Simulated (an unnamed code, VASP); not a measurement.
# Two plane-wave programs on CsIr2

```
CELL_PARAMETERS angstrom
0.00000 4.00766 4.00766
4.00766 0.00000 4.00766
4.00766 4.00766 0.00000
ATOMIC_POSITIONS crystal
Cs 0.00000 0.00000 0.00000
Cs 0.25000 0.25000 0.25000
Ir 0.62500 0.62500 0.62500
Ir 0.12500 0.62500 0.62500
Ir 0.62500 0.62500 0.12500
Ir 0.62500 0.12500 0.62500
```

Alike in both runs: functional PBE; k mesh 4 × 4 × 4; occupations gaussian, width 0.1 eV; no spin polarisation.

The unnamed code relaxed the structure, and its values are those at the end. VASP's run is a single point on that final structure, the one shown.

|  | VASP | unnamed code |
| --- | --- | --- |
| version | VASP 6.6.1 | unnamed code |
| potentials or method | VASP PAW PBE potentials, release 64 (Cs_sv, Ir) | scalar-relativistic, plane waves, PAW |
| plane-wave cutoff (eV) | 520 | 420 |
| valence electrons in the cell | 54 | 86 |

|  | VASP | unnamed code | unnamed code less VASP |
| --- | --- | --- | --- |
| gap on the k mesh at the Fermi level (eV) | none | none | - |
| pressure (GPa) | 0.6 | 0.0 | -0.66 |

A gap of «none» marks a metal or a gap that the smearing closes. VASP's potentials hold 54 valence electrons a cell and the unnamed code's 86, so a difference there can come from the potentials and not from the codes.

Spin-orbit coupling is off throughout.

Time and hardware:

- unnamed code: 19 s of wall time on 1 thread of an Arm Neoverse V2, started by `dft run input.yaml --threads 1 --pin off --max-ram 2560MiB --backend cpu --events-out ev --progress --plain --runs-dir out`.

Each run was timed once on a shared host, so it is rough. The unnamed code's time covers its whole relaxation, of 5 steps. The unnamed code was a development build. These times show the scale of the cost.
